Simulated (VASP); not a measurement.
# MgS (I4/mmm) in VASP: single point with r2SCAN

Aim: the single point of MgS with r2SCAN.

Program: VASP 6.6.1. These are calculated values, not measurements. Logs are shortened: lines on timing, memory, paths and dates and some standing lists are left out, and cuts for length are marked.

**1. The cell of the first run**

The structure is tetragonal, space group I4/mmm (No. 139). Conventional cell: a = 3.679 Å, b = 3.679 Å, c = 5.501 Å, α = 90.00°, β = 90.00°, γ = 90.00°. Within 3.4 Å of Mg (site symmetry 4/mmm) lie 6 S at 2.60 to 2.75 Å. Within 3.4 Å of S (site symmetry 4/mmm) lie 6 Mg at 2.60 to 2.75 Å.

**2. Single point, r2SCAN (uniaxial x strain +5.7%)**

Input file POSCAR:

```
MgS
1.0
    0.0000000000      2.6015177400      2.6015177400
    2.7505847066      0.0000000000      2.6015177400
    2.7505847066      2.6015177400      0.0000000000
Mg S
1 1
Direct
    0.0000000000      0.0000000000      0.0000000000
    0.5000000000      0.5000000000      0.5000000000
```

Input file INCAR.step1:

```
ALGO = Normal ; EDIFF = 1E-5
ENCUT = 920 ; GGA = PE
GGA_COMPAT = F ; ISMEAR = 0
LASPH = T ; LCHARG = F
LREAL = F ; LWAVE = T
NBANDS = 15 ; NELM = 120
PREC = Accurate ; SIGMA = 0.01
```

Input file INCAR.step2:

```
ALGO = Normal ; EDIFF = 1E-6
ENCUT = 920 ; GGA_COMPAT = F
ISIF = 2 ; ISMEAR = 0
ISTART = 1 ; LASPH = T
LCHARG = F ; LMIXTAU = T
LREAL = F ; LWAVE = F
METAGGA = R2SCAN ; NBANDS = 15
NELM = 120 ; PREC = Accurate
SIGMA = 0.01
```

Input file KPOINTS:

```
k-points
0
Gamma
  8 8 8
```

Potentials or basis: VASP PAW PBE potentials, release 64 (Mg_sv, S).

On the command line:

```bash
cat potpaw_PBE.64/Mg_sv/POTCAR potpaw_PBE.64/S/POTCAR > POTCAR
cp INCAR.step1 INCAR
mpirun -np 1 vasp_std > vasp.out
cp INCAR.step2 INCAR
mpirun -np 1 vasp_std > vasp.out
```

OUTCAR:

```text
EDIFF = 1E-6
   ENCUT = 920
   ISIF = 2
   ISMEAR = 0
   ISTART = 1
   LASPH = T
   LREAL = F
   METAGGA = R2SCAN
   NELM = 120
   PREC = Accurate

 ion  position               nearest neighbor table
   1  0.000  0.000  0.000-
   2  0.500  0.500  0.500-

  LATTYP: Found a body centered tetragonal cell.
 ALAT       =     3.6791016707
 C/A-ratio  =     1.4952479996

  Lattice vectors:

 A1 = (   2.7505847066,   0.0000000000,   2.6015177400)
 A2 = (   2.7505847066,   0.0000000000,  -2.6015177400)
 A3 = (  -2.7505847066,   2.6015177400,   0.0000000000)

Analysis of symmetry for initial positions (statically):
=====================================================================
 Subroutine PRICEL returns:
 Original cell was already a primitive cell.

 Routine SETGRP: Setting up the symmetry group for a
 body centered tetragonal supercell.

 Subroutine GETGRP returns: Found 16 space group operations
 (whereof 16 operations were pure point group operations)
 out of a pool of 16 trial point group operations.

The static configuration has the point symmetry D_4h.

Analysis of symmetry for dynamics (positions and initial velocities):
=====================================================================
 Subroutine PRICEL returns:
 Original cell was already a primitive cell.

 Routine SETGRP: Setting up the symmetry group for a
 body centered tetragonal supercell.

 Subroutine GETGRP returns: Found 16 space group operations
 (whereof 16 operations were pure point group operations)
 out of a pool of 16 trial point group operations.

The dynamic configuration has the point symmetry D_4h.

 Subroutine INISYM returns: Found 16 space group operations
 (whereof 16 operations are pure point group operations),
 and found     1 'primitive' translations

----------------------------------------------------------------------------------------

                                     Primitive cell

  volume of cell :      37.2313

  direct lattice vectors                    reciprocal lattice vectors
     0.000000000  2.601517740  2.601517740    -0.181779532  0.192195499  0.192195499
     2.750584707  0.000000000  2.601517740     0.181779532 -0.192195499  0.192195499
     2.750584707  2.601517740  0.000000000     0.181779532  0.192195499 -0.192195499

  length of vectors
     3.679101671  3.785975539  3.785975539     0.326989324  0.326989324  0.326989324

  position of ions in fractional coordinates (direct lattice)
     0.000000000  0.000000000  0.000000000
     0.500000000  0.500000000  0.500000000

  ion indices of the primitive-cell ions
   primitive index   ion index
                 1           1
                 2           2

----------------------------------------------------------------------------------------

 KPOINTS: k-points

Automatic generation of k-mesh.
 Grid dimensions read from file:
 generate k-points for:    8    8    8

 Generating k-lattice:

  Cartesian coordinates                     Fractional coordinates (reciprocal lattice)
    -0.022722441  0.024024437  0.024024437     0.125000000  0.000000000  0.000000000
     0.022722441 -0.024024437  0.024024437     0.000000000  0.125000000  0.000000000
     0.022722441  0.024024437 -0.024024437     0.000000000  0.000000000  0.125000000

  Length of vectors
     0.040873665  0.040873665  0.040873665

  Shift w.r.t. Gamma in fractional coordinates (k-lattice)
     0.000000000  0.000000000  0.000000000

 Subroutine IBZKPT returns following result:
 ===========================================

 Found     59 irreducible k-points:

 Following reciprocal coordinates:
            Coordinates               Weight
  0.000000  0.000000  0.000000      1.000000
  0.125000  0.000000  0.000000      8.000000
  0.250000  0.000000  0.000000      8.000000
  0.375000 -0.000000 -0.000000      8.000000
  0.500000  0.000000  0.000000      4.000000
  0.125000  0.125000  0.000000      4.000000
[... 16 lines left out ...]
  0.250000  0.125000  0.125000      4.000000
  0.375000  0.125000  0.125000      8.000000
 [... further k-points ...]
   k-points           NKPTS =     59   k-points in BZ     NKDIM =     59   number of bands    NBANDS=     15
   number of dos      NEDOS =    301   number of ions     NIONS =      2
   total plane-waves  NPLWV =  57600
   dimension x,y,z NGX =    36 NGY =   40 NGZ =   40
   dimension x,y,z NGXF=    72 NGYF=   80 NGZF=   80
   ions per type =               1   1
   NGX,Y,Z   is equivalent  to a cutoff of  16.27, 17.56, 17.56 a.u.
   NGXF,Y,Z  is equivalent  to a cutoff of  32.53, 35.13, 35.13 a.u.
 SYSTEM =  unknown system
   PREC   = accura    normal or accurate (medium, high low for compatibility)
   ISTART =      1    job   : 0-new  1-cont  2-samecut
   ICHARG =      0    charge: 1-file 2-atom 10-const
   ISPIN  =      1    spin polarized calculation?
   LNONCOLLINEAR =      F non collinear calculations
   LSORBIT =      F    spin-orbit coupling
   LASPH  =      T    aspherical Exc in radial PAW
   ENCUT  =  920.0 eV  67.62 Ry    8.22 a.u.   9.10  9.36  9.36*2*pi/ulx,y,z
   NELM   =    120;   NELMIN=  2; NELMDL=  0     # of ELM steps
   EDIFF  = 0.1E-05   stopping-criterion for ELM
   LREAL  =      F    real-space projection
   EDIFFG = 0.1E-04   stopping-criterion for IOM
   NSW    =      0    number of steps for IOM
   IBRION =     -1    ionic relax: 0-MD 1-quasi-New 2-CG
   NFREE  =      0    steps in history (QN), initial steepest desc. (CG)
   ISIF   =      2    stress and relaxation
   ISYM   =      2    0-nonsym 1-usesym 2-fastsym
   POTIM  = 0.5000    time-step for ionic-motion
   TEBEG  =    0.0;   TEEND  =   0.0 temperature during run
   PSTRESS=    0.0 pullay stress
   NELECT =      16.0000    total number of electrons
   NUPDOWN=      -1.0000    fix difference up-down
   EMIN   =  10.00;   EMAX   =-10.00  energy-range for DOS
   EFERMI =   0.00;   METHOD = LEGACY
   ISMEAR =     0;   SIGMA  =   0.01  broadening in eV -4-tet -1-fermi 0-gaus
   EFERMI_NEDOS =   21; number of points for ismear=-14 and -15
   IALGO  =     38    algorithm
   IMIX   =      4    mixing-type and parameters
     AMIX     =   0.40;   BMIX     =  1.00
     AMIX_MAG =   1.60;   BMIX_MAG =  1.00
  volume/ion in A,a.u.               =      18.62       125.62
  Fermi-wavevector in a.u.,A,eV,Ry     =   1.235412  2.334591 20.765808  1.526244
  Thomas-Fermi vector in A             =   2.370063
   LORBIT       =      0    0 simple, 1 ext, 2 COOP (PROOUT), +10 PAW based schemes
   METAGGA = R2SCAN    functional components
   LHFCALC =     F    Hartree Fock is set to
   AEXX    =    0.0000 exact exchange contribution
   IVDW    =     0    specifies the selected vdW correction
   LEPSILON=     F    determine dielectric tensor
   LRPA    =     F    only Hartree local field effects (RPA)
 non-spin polarized calculation
 Gauss-broadening in eV      SIGMA  =   0.01
  energy-cutoff  :      920.00
  volume of cell :       37.23
 maximum number of plane-waves:      2387
   NGX = 19   NGY = 19   NGZ = 19

 number of electron      16.0000005 magnetization

 Free energy of the ion-electron system (eV)
  ---------------------------------------------------
  ext. energy  EPLUGINS =         0.00000000
  ---------------------------------------------------
  free energy    TOTEN  =       -15.50417524 eV

  energy without entropy =      -15.50417524  energy(sigma->0) =      -15.50417524

 E-fermi :   3.1449     XC(G=0): -10.0690

 val. band max:        3.0200830401   @ k =   0.0000   0.0000   0.0000
 cond. band min:       6.1954539925   @ k =   0.5000   0.5000   0.0000
 fundamental gap:      3.1753709524
 Fermi energy:         3.1449292825

 k-point     1 :       0.0000    0.0000    0.0000
  band No.  band energies     occupation
      1     -74.8412      2.00000
      2     -39.9625      2.00000
      3     -39.9389      2.00000
      4     -39.9388      2.00000
      5      -9.9901      2.00000
      6       2.8081      2.00000
      7       2.8081      2.00000
      8       3.0201      2.00000
      9       7.0929      0.00000
     10      11.0800      0.00000
     11      11.6556      0.00000
     12      11.6556      0.00000
     13      13.3697      0.00000
     14      14.1367      0.00000
     15      15.8038      0.00000

 k-point     2 :       0.1250    0.0000    0.0000
  band No.  band energies     occupation
      1     -74.8412      2.00000
      2     -39.9628      2.00000
      3     -39.9394      2.00000
      4     -39.9389      2.00000
      5      -9.8479      2.00000
      6       1.8975      2.00000
      7       2.7395      2.00000
      8       2.8418      2.00000
      9       7.8611      0.00000
     10      11.0918      0.00000
     11      11.4839      0.00000
     12      11.9199      0.00000
     13      12.8897      0.00000
     14      13.4418      0.00000
     15      16.2062      0.00000

 k-point     3 :       0.2500    0.0000    0.0000
  band No.  band energies     occupation
      1     -74.8411      2.00000
      2     -39.9635      2.00000
      3     -39.9409      2.00000
      4     -39.9390      2.00000
      5      -9.4671      2.00000
      6       0.2260      2.00000
      7       2.5684      2.00000
      8       2.5869      2.00000
      9       8.3810      0.00000
     10      10.9483      0.00000
     11      11.6059      0.00000
     12      11.7151      0.00000
     13      13.7371      0.00000
     14      13.8140      0.00000
     15      15.5914      0.00000
[... 343 lines left out ...]
 k-point    23 :       0.2500    0.1250    0.1250
  band No.  band energies     occupation
      1     -74.8411      2.00000
      2     -39.9630      2.00000
      3     -39.9407      2.00000
      4     -39.9389      2.00000
      5      -9.6103      2.00000
      6       0.8876      2.00000
      7       2.3726      2.00000
      8       2.7582      2.00000
      9       8.6715      0.00000
     10      10.6254      0.00000
     11      11.5595      0.00000
     12      12.1625      0.00000
     13      12.3359      0.00000
     14      14.1877      0.00000
     15      16.4685      0.00000

 k-point    24 :       0.3750    0.1250    0.1250
  band No.  band energies     occupation
      1     -74.8411      2.00000
      2     -39.9637      2.00000
      3     -39.9422      2.00000
      4     -39.9390      2.00000
      5      -9.1933      2.00000
      6      -0.4001      2.00000
      7       1.8283      2.00000
      8       2.6037      2.00000
      9       9.0502      0.00000
     10      10.6127      0.00000
     11      11.3136      0.00000
     12      11.4403      0.00000
     13      13.5777      0.00000
     14      16.0926      0.00000
     15      16.5000      0.00000

 [... further k-points ...]

------------------------ aborting loop because EDIFF is reached ----------------------------------------

  FORCE on cell =-STRESS in cart. coord.  units (eV):
  Direction    XX          YY          ZZ          XY          YZ          ZX
  --------------------------------------------------------------------------------------
  -------------------------------------------------------------------------------------
  Total       -1.4424909     -0.5189477     -0.5189477      0.0000000      0.0000000     -0.0000000
  in kB      -62.0747624    -22.3318967    -22.3318967      0.0000000      0.0000000     -0.0000000
  external PRESSURE =     -35.5795186 kB  Pullay stress =       0.0000000 kB

 VOLUME and BASIS-vectors are now :
 -----------------------------------------------------------------------------
  energy-cutoff  :      920.00
  volume of cell :       37.23
      direct lattice vectors                 reciprocal lattice vectors
     0.000000000  2.601517740  2.601517740    -0.181779532  0.192195499  0.192195499
     2.750584707  0.000000000  2.601517740     0.181779532 -0.192195499  0.192195499
     2.750584707  2.601517740  0.000000000     0.181779532  0.192195499 -0.192195499

 POSITION                                       TOTAL-FORCE (eV/Angst)
 -----------------------------------------------------------------------------------
      0.00000      0.00000      0.00000         0.000000      0.000000     -0.000000
      2.75058      2.60152      2.60152         0.000000     -0.000000      0.000000
 -----------------------------------------------------------------------------------
    total drift:                                0.000000      0.000000      0.000000

  FREE ENERGIE OF THE ION-ELECTRON SYSTEM (eV)
  ---------------------------------------------------
  free  energy   TOTEN  =       -15.5041752432 eV

  energy  without entropy=      -15.5041752432  energy(sigma->0) =      -15.50417524
```

Run time: 6.5 min. Hardware: 1 thread of Intel Xeon Platinum 8259CL at 2.50GHz (Skylake/Cascade Lake), shared host; peak memory 0.28 GiB.

What came out:

| Property | Result |
| --- | --- |
| Free energy | -15.5042 eV |
| Pressure | -3.6 GPa |
| Band gap on the k mesh | 3.18 eV (least direct gap 4.07 eV) |

Levels at points of the mesh, in eV from the valence-band top:
```
           k point  band 4  band 5  band 6  band 7  band 8  band 9  band 10  band 11  band 12  band 13
(0.00, 0.00, 0.00)  -42.96  -13.01   -0.21   -0.21    0.00    4.07     8.06     8.64     8.64    10.35
(0.50, 0.00, 0.00)  -42.96  -11.81   -4.71   -0.78   -0.62    4.96     7.12     7.62    10.58    12.77
(0.50, 0.50, 0.00)  -42.96  -11.41   -4.10   -2.05   -1.57    3.18     4.90    12.63    13.02    13.17
(0.00, 0.50, 0.50)  -42.96  -11.62   -4.13   -1.58   -1.58    3.47     5.07    12.04    13.12    14.15
```

Caveat: the cell differs from its parent crystal (uniaxial x strain +5.7%); the cell stands under tension; the PAW data sets were made with another functional, which shifts forces and pressure a little. A k mesh can miss the band edges.
